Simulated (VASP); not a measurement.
# Se (P3_121) in VASP: notebook

Se is run at these levels: BLYP; tasks: single point.

Program: VASP 6.6.1. These are calculated values, not measurements. Logs are shortened: lines on timing, memory, paths and dates and some standing lists are left out, and cuts for length are marked.

### Step 1. The cell of the first run

It takes space group P3_121 (No. 152, trigonal). Conventional cell: a = 5.643 Å, b = 5.643 Å, c = 5.137 Å, α = 90.00°, β = 90.00°, γ = 120.00°. Within 3.2 Å of Se (site symmetry 2) lie 2 Se at 2.43 Å.

### Step 2. Single point, BLYP (47.21 Å³/atom)

Contents of INCAR:

```
SYSTEM = Se
AGGAC = 1.0
AGGAX = 1.0
ALDAC = 0.0
ALDAX = 1.0
ALGO = Normal
EDIFF = 1E-6
ENCUT = 520
GGA = B5
ISIF = 2
ISMEAR = -1
LASPH = .TRUE.
LCHARG = .FALSE.
LREAL = .FALSE.
LWAVE = .FALSE.
NBANDS = 16
NELM = 80
PREC = Accurate
SIGMA = 0.05
```

Contents of KPOINTS:

```
k-points
0
G
  6 6 6
  0 0 0
```

Contents of POSCAR:

```
Se
1.0
    5.6427601810      0.0000000000      0.0000000000
   -2.8213800906      4.8867736642      0.0000000000
    0.0000000000      0.0000000000      5.1365809953
Se
3
Direct
    0.1771350053      0.0000000000      0.3333333333
    0.0000000000      0.1771350053      0.6666666667
    0.8228649947      0.8228649947      0.0000000000
```

Potentials or basis: VASP PAW PBE potentials, release 64 (Se).

Run with:

```sh
cat potpaw_PBE.64/Se/POTCAR > POTCAR
mpirun -np 1 vasp_std > vasp.out
```

OUTCAR:

```text
SYSTEM = Se
   EDIFF = 1E-6
   ENCUT = 520
   GGA = B5
   ISIF = 2
   ISMEAR = -1
   LASPH = .TRUE.
   LREAL = .FALSE.
   NELM = 80
   PREC = Accurate

 ion  position               nearest neighbor table
   1  0.177  0.000  0.333-   3 2.43   2 2.43
   2  0.000  0.177  0.667-   3 2.43   1 2.43
   3  0.823  0.823  0.000-   1 2.43   2 2.43

  LATTYP: Found a hexagonal cell.
 ALAT       =     5.6427601810
 C/A-ratio  =     0.9102958181

  Lattice vectors:

 A1 = (   5.6427601810,   0.0000000000,   0.0000000000)
 A2 = (  -2.8213800906,   4.8867736642,   0.0000000000)
 A3 = (   0.0000000000,   0.0000000000,   5.1365809953)

Analysis of symmetry for initial positions (statically):
=====================================================================
 Subroutine PRICEL returns:
 Original cell was already a primitive cell.

 Routine SETGRP: Setting up the symmetry group for a
 hexagonal supercell.

 Subroutine GETGRP returns: Found  6 space group operations
 (whereof  2 operations were pure point group operations)
 out of a pool of 24 trial point group operations.

The static configuration has the point symmetry C_2 .
 The point group associated with its full space group is D_3 .

Analysis of symmetry for dynamics (positions and initial velocities):
=====================================================================
 Subroutine PRICEL returns:
 Original cell was already a primitive cell.

 Routine SETGRP: Setting up the symmetry group for a
 hexagonal supercell.

 Subroutine GETGRP returns: Found  6 space group operations
 (whereof  2 operations were pure point group operations)
 out of a pool of 24 trial point group operations.

The dynamic configuration has the point symmetry C_2 .
 The point group associated with its full space group is D_3 .

 Subroutine INISYM returns: Found  6 space group operations
 (whereof  2 operations are pure point group operations),
 and found     1 'primitive' translations

----------------------------------------------------------------------------------------

                                     Primitive cell

  volume of cell :     141.6407

  direct lattice vectors                    reciprocal lattice vectors
     5.642760181  0.000000000  0.000000000     0.177218235  0.102316996  0.000000000
    -2.821380091  4.886773664  0.000000000     0.000000000  0.204633991  0.000000000
     0.000000000  0.000000000  5.136580995     0.000000000  0.000000000  0.194682027

  length of vectors
[... 86 lines left out ...]
   EDIFFG = 0.1E-04   stopping-criterion for IOM
   NSW    =      0    number of steps for IOM
   IBRION =     -1    ionic relax: 0-MD 1-quasi-New 2-CG
   NFREE  =      0    steps in history (QN), initial steepest desc. (CG)
   ISIF   =      2    stress and relaxation
   ISYM   =      2    0-nonsym 1-usesym 2-fastsym
   POTIM  = 0.5000    time-step for ionic-motion
   TEBEG  =    0.0;   TEEND  =   0.0 temperature during run
   PSTRESS=    0.0 pullay stress
   NELECT =      18.0000    total number of electrons
   NUPDOWN=      -1.0000    fix difference up-down
   EMIN   =  10.00;   EMAX   =-10.00  energy-range for DOS
   EFERMI =   0.00;   METHOD = LEGACY
   ISMEAR =    -1;   SIGMA  =   0.05  broadening in eV -4-tet -1-fermi 0-gaus
   EFERMI_NEDOS =   21; number of points for ismear=-14 and -15
   IALGO  =     38    algorithm
   IMIX   =      4    mixing-type and parameters
     AMIX     =   0.40;   BMIX     =  1.00
     AMIX_MAG =   1.60;   BMIX_MAG =  1.00
  volume/ion in A,a.u.               =      47.21       318.61
  Fermi-wavevector in a.u.,A,eV,Ry     =   0.823069  1.555375  9.217170  0.677443
  Thomas-Fermi vector in A             =   1.934515
   LORBIT       =      0    0 simple, 1 ext, 2 COOP (PROOUT), +10 PAW based schemes
   GGA     = B5    functional components
   LHFCALC =     F    Hartree Fock is set to
   AEXX    =    0.0000 exact exchange contribution
   IVDW    =     0    specifies the selected vdW correction
   LEPSILON=     F    determine dielectric tensor
   LRPA    =     F    only Hartree local field effects (RPA)
 non-spin polarized calculation
  energy-cutoff  :      520.00
  volume of cell :      141.64
 maximum number of plane-waves:      3836
 NGX is ok and might be reduce to    42

 number of electron      18.0000001 magnetization

 Free energy of the ion-electron system (eV)
  ---------------------------------------------------
  ext. energy  EPLUGINS =         0.00000000
  ---------------------------------------------------
  free energy    TOTEN  =        -9.13915239 eV

  energy without entropy =       -9.13915230  energy(sigma->0) =       -9.13915235

 E-fermi :  -0.2497     XC(G=0):  -6.0289

 val. band max:       -1.0351205679   @ k =   0.3333   0.3333   0.3333
 cond. band min:       0.4482419160   @ k =   0.3333   0.3333   0.5000
 fundamental gap:      1.4833624839
 Fermi energy:        -0.2496562700

 k-point     1 :       0.0000    0.0000    0.0000
  band No.  band energies     occupation
      1     -15.3609      2.00000
      2     -12.1225      2.00000
      3     -12.1225      2.00000
      4      -4.4847      2.00000
      5      -4.4847      2.00000
      6      -3.4272      2.00000
[... 433 lines left out ...]
      3     -10.8915      2.00000
      4      -5.1483      2.00000
      5      -4.4483      2.00000
      6      -3.7459      2.00000
[... 8 lines left out ...]
     15       6.3823      0.00000
     16       6.9921      0.00000

 [... further k-points ...]

------------------------ aborting loop because EDIFF is reached ----------------------------------------

  FORCE on cell =-STRESS in cart. coord.  units (eV):
  Direction    XX          YY          ZZ          XY          YZ          ZX
  --------------------------------------------------------------------------------------
  -------------------------------------------------------------------------------------
  Total       -0.5103727     -0.5103727     -1.0924089      0.0000000      0.0000000      0.0000000
  in kB       -5.7731127     -5.7731127    -12.3568522      0.0000000      0.0000000      0.0000000
  external PRESSURE =      -7.9676926 kB  Pullay stress =       0.0000000 kB

 VOLUME and BASIS-vectors are now :
 -----------------------------------------------------------------------------
  energy-cutoff  :      520.00
  volume of cell :      141.64
      direct lattice vectors                 reciprocal lattice vectors
     5.642760181  0.000000000  0.000000000     0.177218235  0.102316996  0.000000000
    -2.821380091  4.886773664  0.000000000     0.000000000  0.204633991  0.000000000
     0.000000000  0.000000000  5.136580995     0.000000000  0.000000000  0.194682027

 POSITION                                       TOTAL-FORCE (eV/Angst)
 -----------------------------------------------------------------------------------
      0.99953      0.00000      1.71219        -0.343337     -0.000000     -0.000000
     -0.49977      0.86562      3.42439         0.171669     -0.297339      0.000000
      2.32161      4.02115      0.00000         0.171669      0.297339      0.000000
 -----------------------------------------------------------------------------------
    total drift:                               -0.000001     -0.000002      0.000000

  FREE ENERGIE OF THE ION-ELECTRON SYSTEM (eV)
  ---------------------------------------------------
  free  energy   TOTEN  =        -9.1391523912 eV

  energy  without entropy=       -9.1391523010  energy(sigma->0) =       -9.13915235
```

OSZICAR:

```text
N       E                     dE             d eps       ncg     rms          rms(c)
DAV:   1     0.924955719375E+02    0.92496E+02   -0.64365E+03  1088   0.868E+02
DAV:   2    -0.978079441963E+00   -0.93474E+02   -0.88943E+02  1472   0.145E+02
DAV:   3    -0.920268518023E+01   -0.82246E+01   -0.81926E+01  1264   0.499E+01
DAV:   4    -0.929404673161E+01   -0.91362E-01   -0.91341E-01  1448   0.635E+00
DAV:   5    -0.929500761829E+01   -0.96089E-03   -0.96088E-03  1352   0.643E-01    0.537E+00
DAV:   6    -0.917928114192E+01    0.11573E+00   -0.65573E-02  1240   0.140E+00    0.327E+00
DAV:   7    -0.913872693260E+01    0.40554E-01   -0.12282E-01  1240   0.189E+00    0.257E-01
DAV:   8    -0.913885525786E+01   -0.12833E-03   -0.10378E-02  1248   0.606E-01    0.120E-01
DAV:   9    -0.913904895007E+01   -0.19369E-03   -0.33767E-04  1424   0.125E-01    0.416E-02
DAV:  10    -0.913914811152E+01   -0.99161E-04   -0.10296E-04  1184   0.828E-02    0.106E-02
DAV:  11    -0.913915200726E+01   -0.38957E-05   -0.72306E-06  1504   0.168E-02    0.603E-03
DAV:  12    -0.913915239125E+01   -0.38398E-06   -0.27523E-06  1168   0.105E-02
   1 F= -.91391524E+01 E0= -.91391523E+01  d E =-.902070E-07
```

It took 60 s on 1 thread of Intel Xeon 8481C, shared host; peak memory 0.27 GiB.

Results:

| Quantity | Value |
| --- | --- |
| Free energy | -9.1392 eV |
| Pressure | -0.8 GPa |
| Largest force | 0.343 eV/Å |
| Band gap on the k mesh | 1.48 eV (least direct gap 1.59 eV) |

Forces on the atoms (eV/Å):
```
Se  -0.343  0.000  0.000
Se   0.172 -0.297  0.000
Se   0.172  0.297  0.000
```

Caveat: the PAW data sets were made with another functional, which shifts forces and pressure a little; this functional lacks dispersion, which binds layers or chains, so the pressure and a relaxed spacing across them are unreliable.

### Step 3. Single point, BLYP (49.03 Å³/atom)

This run uses another cell than the first one, of 49.03 Å³/atom.

Contents of INCAR:

```
SYSTEM = Se
PREC = Accurate ; ENCUT = 520
EDIFF = 1E-6 ; ISMEAR = -1
SIGMA = 0.05 ; LREAL = .False.
LASPH = .True. ; NELM = 80
ALGO = Normal ; ISIF = 2
LWAVE = .False. ; LCHARG = .False.
GGA = B5 ; ALDAX = 1.0
AGGAX = 1.0 ; AGGAC = 1.0
ALDAC = 0.0 ; NBANDS = 16
```

Contents of KPOINTS:

```
Automatic mesh
0
Gamma
  6 6 6
  0 0 0
```

Contents of POSCAR:

```
Se
1.0
    5.7141951085      0.0000000000      0.0000000000
   -2.8570975543      4.9486381261      0.0000000000
    0.0000000000      0.0000000000      5.2016079110
Se
3
Direct
    0.1771350053      0.0000000000      0.3333333333
    0.0000000000      0.1771350053      0.6666666667
    0.8228649947      0.8228649947      0.0000000000
```

Potentials or basis: VASP PAW PBE potentials, release 64 (Se).

Run with:

```sh
cat potpaw_PBE.64/Se/POTCAR > POTCAR
mpirun -np 1 vasp_std > vasp.out
```

Wall time 62 s (1 thread of Intel Xeon 8481C, shared host); peak memory 0.26 GiB.

Results (log left out):

```yaml
Free_energy: -9.0991 eV
Pressure: -1.5 GPa
Largest_force: 0.674 eV/Å
Band_gap_on_the_k_mesh: 1.40 eV (least direct gap 1.51 eV)
```

Forces in eV/Å, atoms in the order of the input:
```
Se  -0.674  0.000  0.000
Se   0.337 -0.584  0.000
Se   0.337  0.584  0.000
```

Stress tensor (GPa, compression positive):
```
-1.14  0.00  0.00
 0.00 -1.14  0.00
 0.00  0.00 -2.37
```

Levels at points of the mesh, in eV from the valence-band top:
| k point | band 6 | band 7 | band 8 | band 9 | band 10 | band 11 | band 12 | band 13 |
| --- | --- | --- | --- | --- | --- | --- | --- | --- |
| (0.00, 0.00, 0.00) | -2.32 | -1.37 | -1.37 | -0.07 | 2.37 | 2.37 | 2.91 | 4.92 |
| (0.50, 0.00, 0.00) | -2.06 | -1.57 | -1.42 | -0.20 | 2.37 | 2.54 | 3.27 | 6.48 |
| (0.00, 0.00, 0.50) | -2.92 | -0.42 | -0.42 | -0.29 | 1.59 | 2.11 | 2.11 | 7.29 |
| (0.50, 0.00, 0.50) | -3.06 | -0.38 | -0.29 | -0.02 | 1.49 | 2.51 | 2.81 | 6.57 |

Caveat: the PAW data sets were made with another functional, which shifts forces and pressure a little; this functional lacks dispersion, which binds layers or chains, so the pressure and a relaxed spacing across them are unreliable. A k mesh can miss the band edges.

### Step 4. Single point, BLYP (41.77 Å³/atom)

This run uses another cell than the first one, of 41.77 Å³/atom.

Contents of INCAR:

```
SYSTEM = Se
AGGAC = 1.0
AGGAX = 1.0
ALDAC = 0.0
ALDAX = 1.0
ALGO = Normal
EDIFF = 1E-6
ENCUT = 520
GGA = B5
ISIF = 2
ISMEAR = -1
LASPH = .True.
LCHARG = .False.
LREAL = .False.
LWAVE = .False.
NBANDS = 16
NELM = 100
PREC = Accurate
SIGMA = 0.05
```

Contents of KPOINTS:

```
k-points
0
Gamma
  6 6 6
  0 0 0
```

Contents of POSCAR:

```
Se
1.0
    5.4168035952      0.0000000000      0.0000000000
   -2.7084017976      4.6910895207      0.0000000000
    0.0000000000      0.0000000000      4.9308936601
Se
3
Direct
    0.1771350053      0.0000000000      0.3333333333
    0.0000000000      0.1771350053      0.6666666667
    0.8228649947      0.8228649947      0.0000000000
```

Run with:

```sh
cat potpaw_PBE.64/Se/POTCAR > POTCAR
mpirun -np 1 vasp_std > vasp.out
```

Run time: 29 s. Hardware: 1 thread of Intel Xeon 8481C, shared host; peak memory 0.25 GiB.

The run converged. Its results:

* Free energy: -9.0592 eV
* Pressure: 2.7 GPa
* Largest force: 1.016 eV/Å
* Band gap on the k mesh: 1.74 eV (least direct gap 1.86 eV)

Forces on the atoms (eV/Å):
```
Se   1.016  0.000  0.000
Se  -0.508  0.880  0.000
Se  -0.508 -0.880  0.000
```

Stress tensor (GPa, compression positive):
```
2.03 0.00 0.00
0.00 2.03 0.00
0.00 0.00 4.10
```

Levels at points of the mesh, in eV from the valence-band top:
```csv
k point,band 6,band 7,band 8,band 9,band 10,band 11,band 12,band 13
"(0.00, 0.00, 0.00)",-2.70,-1.77,-1.77,-0.13,2.81,2.81,3.28,5.03
"(0.50, 0.00, 0.00)",-2.35,-1.94,-1.77,-0.31,2.76,3.05,3.86,6.65
"(0.00, 0.00, 0.50)",-3.35,-0.64,-0.64,-0.39,1.91,2.27,2.27,7.15
"(0.50, 0.00, 0.50)",-3.56,-0.57,-0.40,0.00,1.86,2.82,3.33,6.53
```

Caveat: the PAW data sets were made with another functional, which shifts forces and pressure a little; this functional lacks dispersion, which binds layers or chains, so the pressure and a relaxed spacing across them are unreliable. A k mesh can miss the band edges.

### Step 5. Single point, BLYP

This run uses another cell than the first one, of 45.40 Å³/atom.

Contents of INCAR:

```
  AGGAC = 1.0
  AGGAX = 1.0
  ALDAC = 0.0
  ALDAX = 1.0
  ALGO = Normal
  EDIFF = 1E-6
  ENCUT = 520
  GGA = B5
  ISIF = 2
  ISMEAR = -1
  LASPH = True
  LCHARG = False
  LREAL = False
  LWAVE = False
  NBANDS = 16
  NELM = 80
  PREC = Accurate
  SIGMA = 0.05
```

Contents of KPOINTS:

```
k-points
0
Gamma
  6 6 6
```

Contents of POSCAR:

```
Se
1.0
    5.5694692856      0.0000000000      0.0000000000
   -2.7847346429      4.8233018869      0.0000000000
    0.0000000000      0.0000000000      5.0698645997
Se
3
Direct
    0.1771350053      0.0000000000      0.3333333333
    0.0000000000      0.1771350053      0.6666666667
    0.8228649947      0.8228649947      0.0000000000
```

Run with:

```sh
cat potpaw_PBE.64/Se/POTCAR > POTCAR
mpirun -np 1 vasp_std > vasp.out
```

Wall time 35 s (1 thread of Intel Xeon 8481C, shared host); peak memory 0.26 GiB.

The run converged. Its results:

| Property | Result |
| --- | --- |
| Free energy | -9.1507 eV |
| Pressure | 0.1 GPa |
| Largest force | 0.042 eV/Å |
| Band gap on the k mesh | 1.57 eV (least direct gap 1.67 eV) |

Forces on the atoms (eV/Å):
```
Se   0.042  0.000  0.000
Se  -0.021  0.036  0.000
Se  -0.021 -0.036  0.000
```

Levels at points of the mesh, in eV from the valence-band top:
```
           k point  band 7  band 8  band 9  band 10  band 11  band 12
(0.00, 0.00, 0.00)   -1.54   -1.54   -0.09     2.59     2.59     3.11
(0.50, 0.00, 0.00)   -1.73   -1.58   -0.23     2.58     2.80     3.56
(0.00, 0.00, 0.50)   -0.51   -0.51   -0.32     1.76     2.21     2.21
(0.50, 0.00, 0.50)   -0.46   -0.33    0.00     1.67     2.68     3.06
```

Caveat: the PAW data sets were made with another functional, which shifts forces and pressure a little; this functional lacks dispersion, which binds layers or chains, so the pressure and a relaxed spacing across them are unreliable.

### Step 6. Overview

| cell | gap on the mesh (eV) | pressure (GPa) | largest force (eV/Å) |
| --- | --- | --- | --- |
| a = 5.643, b = 5.643, c = 5.137 Å, angles 90.0, 90.0, 120.0°, 3 atoms | 1.48 | -0.8 | 0.34 |
| a = 5.714, b = 5.714, c = 5.202 Å, angles 90.0, 90.0, 120.0°, 3 atoms | 1.40 | -1.5 | 0.67 |
| a = 5.417, b = 5.417, c = 4.931 Å, angles 90.0, 90.0, 120.0°, 3 atoms | 1.74 | 2.7 | 1.02 |
| a = 5.569, b = 5.569, c = 5.070 Å, angles 90.0, 90.0, 120.0°, 3 atoms | 1.57 | 0.1 | 0.04 |

Alike in all rows: task single point; level BLYP; potentials or basis VASP PAW PBE potentials, release 64 (Se); no spin polarisation; k mesh 6 × 6 × 6; cutoff (eV) 520; smearing fermi-dirac 0.05 eV.

Caveats: the PAW data sets were made with another functional, which shifts forces and pressure a little; this functional lacks dispersion, which binds layers or chains, so the pressure and a relaxed spacing across them are unreliable.

Total energies depend on the potentials used, so only differences within one code and one set of settings carry meaning.
